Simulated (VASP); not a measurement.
# Li (Cmmm) in VASP: relaxation of cell and atoms with PBE

Aim: the relaxation of cell and atoms of Li with PBE.

Program: VASP 6.6.1. These are calculated values, not measurements. Logs are shortened: lines on timing, memory, paths and dates and some standing lists are left out, and cuts for length are marked.

## (1) The cell of the first run

The typed cell holds 3 atoms: a = 4.924 Å, b = 4.924 Å, c = 2.892 Å, α = 90.00°, β = 90.00°, γ = 119.97°.

The cell was generated, and may not be a known phase.

## (2) Relaxation of cell and atoms, PBE

The input, INCAR:

```
SYSTEM = Li
ALGO     = Fast           ! electronic algorithm
EDIFF    = 1E-6           ! SCF threshold, eV
EDIFFG   = -0.01          ! ionic threshold
ENCUT    = 600            ! plane-wave cutoff, eV
GGA      = PE             ! functional
IBRION   = 2              ! ionic algorithm
ISIF     = 3              ! what is computed and relaxed
ISMEAR   = 0              ! smearing method
LASPH    = .TRUE.         ! aspherical terms in the spheres
LCHARG   = .FALSE.        ! write CHGCAR
LREAL    = .FALSE.        ! projectors in reciprocal space
LWAVE    = .FALSE.        ! write WAVECAR
NELM     = 80             ! most SCF steps
NSW      = 100            ! ionic steps
PREC     = Accurate       ! precision mode
SIGMA    = 0.1            ! smearing width, eV
```

The input, KPOINTS:

```
k-points
0
G
  12 12 16
  0 0 0
```

The input, POSCAR:

```
Li
1.0
    2.4631048640     -4.2640472403      0.0000000000
    2.4631048640      4.2640472403      0.0000000000
    0.0000000000      0.0000000000      2.8915651824
Li
3
Direct
    0.6666360456      0.3333639544      0.5000000000
    0.3333639544      0.6666360456      0.5000000000
    0.0000000000      0.0000000000      0.0000000000
```

Potentials or basis: VASP PAW PBE potentials, release 64 (Li_sv).

The run is started by

```sh
cat potpaw_PBE.64/Li_sv/POTCAR > POTCAR
mpirun -np 1 vasp_std > vasp.out
```

OUTCAR:

```text
SYSTEM = Li
   EDIFF = 1E-6
   EDIFFG = -0.01
   ENCUT = 600
   GGA = PE
   IBRION = 2
   ISIF = 3
   ISMEAR = 0
   LASPH = .TRUE.
   LREAL = .FALSE.
   NELM = 80
   NSW = 100
   PREC = Accurate

 ion  position               nearest neighbor table
   1  0.667  0.333  0.500-
   2  0.333  0.667  0.500-
   3  0.000  0.000  0.000-

  LATTYP: Found a base centered orthorhombic cell.
 ALAT       =     4.9262097280
 B/A-ratio  =     1.7311675612
 C/A-ratio  =     0.5869756551

  Lattice vectors:

 A1 = (   2.4631048640,  -4.2640472403,   0.0000000000)
 A2 = (   2.4631048640,   4.2640472403,   0.0000000000)
 A3 = (   0.0000000000,   0.0000000000,   2.8915651824)

Analysis of symmetry for initial positions (statically):
=====================================================================
 Subroutine PRICEL returns:
 Original cell was already a primitive cell.

 Routine SETGRP: Setting up the symmetry group for a
 base centered orthorhombic supercell.

 Subroutine GETGRP returns: Found  8 space group operations
 (whereof  8 operations were pure point group operations)
 out of a pool of  8 trial point group operations.

The static configuration has the point symmetry D_2h.

Analysis of symmetry for dynamics (positions and initial velocities):
=====================================================================
 Subroutine PRICEL returns:
 Original cell was already a primitive cell.

 Routine SETGRP: Setting up the symmetry group for a
 base centered orthorhombic supercell.

 Subroutine GETGRP returns: Found  8 space group operations
 (whereof  8 operations were pure point group operations)
 out of a pool of  8 trial point group operations.

The dynamic configuration has the point symmetry D_2h.

 Subroutine INISYM returns: Found  8 space group operations
 (whereof  8 operations are pure point group operations),
 and found     1 'primitive' translations

----------------------------------------------------------------------------------------

                                     Primitive cell

  volume of cell :      60.7390

  direct lattice vectors                    reciprocal lattice vectors
     2.463104864 -4.264047240  0.000000000     0.202995823 -0.117259489  0.000000000
     2.463104864  4.264047240  0.000000000     0.202995823  0.117259489  0.000000000
     0.000000000  0.000000000  2.891565182     0.000000000  0.000000000  0.345833463

  length of vectors
     4.924325785  4.924325785  2.891565182     0.234429290  0.234429290  0.345833463

  position of ions in fractional coordinates (direct lattice)
     0.666636046  0.333363954  0.500000000
     0.333363954  0.666636046  0.500000000
     0.000000000  0.000000000  0.000000000

  ion indices of the primitive-cell ions
   primitive index   ion index
                 1           1
                 2           2
                 3           3

----------------------------------------------------------------------------------------

 KPOINTS: k-points

Automatic generation of k-mesh.
 Grid dimensions read from file:
 generate k-points for:   12   12   16

 Generating k-lattice:

  Cartesian coordinates                     Fractional coordinates (reciprocal lattice)
     0.016916319 -0.009771624  0.000000000     0.083333333  0.000000000  0.000000000
     0.016916319  0.009771624  0.000000000     0.000000000  0.083333333  0.000000000
     0.000000000  0.000000000  0.021614591     0.000000000  0.000000000  0.062500000

  Length of vectors
     0.019535774  0.019535774  0.021614591

  Shift w.r.t. Gamma in fractional coordinates (k-lattice)
     0.000000000  0.000000000  0.000000000

 Subroutine IBZKPT returns following result:
 ===========================================

 Found    387 irreducible k-points:

 Following reciprocal coordinates:
            Coordinates               Weight
  0.000000  0.000000  0.000000      1.000000
  0.083333  0.000000  0.000000      4.000000
  0.166667  0.000000  0.000000      4.000000
  0.250000 -0.000000  0.000000      4.000000
  0.333333  0.000000  0.000000      4.000000
  0.416667 -0.000000  0.000000      4.000000
[... 16 lines left out ...]
  0.500000  0.166667  0.000000      4.000000
 -0.416667  0.166667  0.000000      4.000000
 [... further k-points ...]
   k-points           NKPTS =    387   k-points in BZ     NKDIM =    387   number of bands    NBANDS=      8
   number of dos      NEDOS =    301   number of ions     NIONS =      3
   total plane-waves  NPLWV =  38400
   dimension x,y,z NGX =    40 NGY =   40 NGZ =   24
   dimension x,y,z NGXF=    80 NGYF=   80 NGZF=   48
   ions per type =               3
   NGX,Y,Z   is equivalent  to a cutoff of  13.50, 13.50, 13.80 a.u.
   NGXF,Y,Z  is equivalent  to a cutoff of  27.01, 27.01, 27.60 a.u.
 SYSTEM =  Li
   PREC   = accura    normal or accurate (medium, high low for compatibility)
   ISTART =      0    job   : 0-new  1-cont  2-samecut
   ICHARG =      2    charge: 1-file 2-atom 10-const
   ISPIN  =      1    spin polarized calculation?
   LNONCOLLINEAR =      F non collinear calculations
   LSORBIT =      F    spin-orbit coupling
   LASPH  =      T    aspherical Exc in radial PAW
   ENCUT  =  600.0 eV  44.10 Ry    6.64 a.u.   9.84  9.84  5.78*2*pi/ulx,y,z
   NELM   =     80;   NELMIN=  2; NELMDL= -5     # of ELM steps
   EDIFF  = 0.1E-05   stopping-criterion for ELM
   LREAL  =      F    real-space projection
   EDIFFG = -.1E-01   stopping-criterion for IOM
   NSW    =    100    number of steps for IOM
   IBRION =      2    ionic relax: 0-MD 1-quasi-New 2-CG
   NFREE  =      1    steps in history (QN), initial steepest desc. (CG)
   ISIF   =      3    stress and relaxation
   ISYM   =      2    0-nonsym 1-usesym 2-fastsym
   POTIM  = 0.5000    time-step for ionic-motion
   TEBEG  =    0.0;   TEEND  =   0.0 temperature during run
   PSTRESS=    0.0 pullay stress
   NELECT =       9.0000    total number of electrons
   NUPDOWN=      -1.0000    fix difference up-down
   EMIN   =  10.00;   EMAX   =-10.00  energy-range for DOS
   EFERMI =   0.00;   METHOD = LEGACY
   ISMEAR =     0;   SIGMA  =   0.10  broadening in eV -4-tet -1-fermi 0-gaus
   EFERMI_NEDOS =   21; number of points for ismear=-14 and -15
   IALGO  =     68    algorithm
   IMIX   =      4    mixing-type and parameters
     AMIX     =   0.40;   BMIX     =  1.00
     AMIX_MAG =   1.60;   BMIX_MAG =  1.00
  volume/ion in A,a.u.               =      20.25       136.63
  Fermi-wavevector in a.u.,A,eV,Ry     =   0.866296  1.637062 10.210750  0.750469
  Thomas-Fermi vector in A             =   1.984664
   LORBIT       =      0    0 simple, 1 ext, 2 COOP (PROOUT), +10 PAW based schemes
   GGA     = PE    functional components
   LHFCALC =     F    Hartree Fock is set to
   AEXX    =    0.0000 exact exchange contribution
   IVDW    =     0    specifies the selected vdW correction
   LEPSILON=     F    determine dielectric tensor
   LRPA    =     F    only Hartree local field effects (RPA)
 conjugate gradient relaxation of ions
 non-spin polarized calculation
 RMM-DIIS sequential band-by-band and
 Gauss-broadening in eV      SIGMA  =   0.10
  energy-cutoff  :      600.00
  volume of cell :       60.74
 maximum number of plane-waves:      2048
   NGX = 19   NGY = 19   NGZ = 11

--------------------------------------- Ionic step        1  -------------------------------------------

 number of electron       8.9999989 magnetization

 Free energy of the ion-electron system (eV)
  ---------------------------------------------------
  ext. energy  EPLUGINS =         0.00000000
  ---------------------------------------------------
  free energy    TOTEN  =        -5.68284550 eV

  energy without entropy =       -5.67543684  energy(sigma->0) =       -5.67914117

------------------------ aborting loop because EDIFF is reached ----------------------------------------

  FORCE on cell =-STRESS in cart. coord.  units (eV):
  Direction    XX          YY          ZZ          XY          YZ          ZX
  --------------------------------------------------------------------------------------
  -------------------------------------------------------------------------------------
  Total       -0.0559113     -0.0528715     -0.0124985     -0.0000000      0.0000000      0.0000000
  in kB       -1.4748318     -1.3946466     -0.3296854     -0.0000000      0.0000000      0.0000000
  external PRESSURE =      -1.0663880 kB  Pullay stress =       0.0000000 kB
[... 59 lines left out ...]
  energy  without entropy=       -5.6755218968  energy(sigma->0) =       -5.67922605

--------------------------------------- Ionic step        3  -------------------------------------------

 number of electron       8.9999990 magnetization

 Free energy of the ion-electron system (eV)
  ---------------------------------------------------
  ext. energy  EPLUGINS =         0.00000000
  ---------------------------------------------------
  free energy    TOTEN  =        -5.68304339 eV

  energy without entropy =       -5.67563755  energy(sigma->0) =       -5.67934047

 E-fermi :   0.6618     XC(G=0):  -7.0661

 val. band max:        0.6597377035   @ k =  -0.3333   0.2500   0.5000
 cond. band min:       0.6731620254   @ k =   0.5000   0.2500   0.2500
 fundamental gap:      0.0134243219
 Fermi energy:         0.6618085467

 k-point     1 :       0.0000    0.0000    0.0000
  band No.  band energies     occupation
      1     -45.9185      2.00000
      2     -45.8968      2.00000
      3     -45.7940      2.00000
      4      -2.9210      2.00000
      5       2.7788      0.00000
      6       2.7798      0.00000
      7       2.8378      0.00000
      8       2.8396      0.00000
[... 243 lines left out ...]
 k-point    24 :      -0.4167    0.1667    0.0000
  band No.  band energies     occupation
      1     -45.9128      2.00000
      2     -45.9020      2.00000
      3     -45.7944      2.00000
      4      -2.1085      2.00000
      5      -0.0966      2.00000
      6       0.3287      2.00000
      7       4.7795      0.00000
      8       5.7056      0.00000

 [... further k-points ...]

------------------------ aborting loop because EDIFF is reached ----------------------------------------

  FORCE on cell =-STRESS in cart. coord.  units (eV):
  Direction    XX          YY          ZZ          XY          YZ          ZX
  --------------------------------------------------------------------------------------
  -------------------------------------------------------------------------------------
  Total       -0.0068804     -0.0053142     -0.0013280      0.0000000      0.0000000      0.0000000
  in kB       -0.1829144     -0.1412785     -0.0353038      0.0000000      0.0000000      0.0000000
  external PRESSURE =      -0.1198323 kB  Pullay stress =       0.0000000 kB
[... 18 lines left out ...]
  FREE ENERGIE OF THE ION-ELECTRON SYSTEM (eV)
  ---------------------------------------------------
  free  energy   TOTEN  =        -5.6830433897 eV

  energy  without entropy=       -5.6756375504  energy(sigma->0) =       -5.67934047

 reached required accuracy - stopping structural energy minimisation
```

Wall time 2.2 min (1 thread of Intel Xeon 6975P-C (Granite Rapids), shared host); peak memory 0.32 GiB.

What came out:

```yaml
Free_energy: -5.6830 eV
Relaxed_volume: 20.09 Å³/atom
Relaxed_cell: a = 4.907 Å, b = 4.907 Å, c = 2.889 Å, α = 90.00°, β = 90.00°, γ = 119.98°
Space_group_after_relaxing_to_0.1_Å: P6/mmm (No. 191)
Energy_gained_by_relaxing: 0.1 meV/atom
Ionic_steps: 3
Pressure_after_relaxing: 0.0 GPa
Band_gap_on_the_k_mesh: zero (an odd number of electrons rules out a gap without spin polarisation)
```

The path:
```csv
step,energy change (eV),largest force (eV/Å),pressure (GPa),volume (Å³)
1,0.0000,0.0009,-0.11,60.74
2,-0.0001,0.0008,-0.09,60.62
3,-0.0002,0.0002,-0.01,60.27
```

Final structure:
```xyz
3
Lattice="2.4542 -4.2495 0.0000 2.4542 4.2495 0.0000 0.0000 0.0000 2.8892" Properties=species:S:1:pos:R:3 pbc="T T T"
Li    2.4542   -1.4164    1.4446
Li    2.4542    1.4164    1.4446
Li    0.0000    0.0000    0.0000
```

Caveat: the cutoff is under 1.25 times the usual one of these potentials, so pressure, stress and relaxed cells hold a basis-set (Pulay) error.
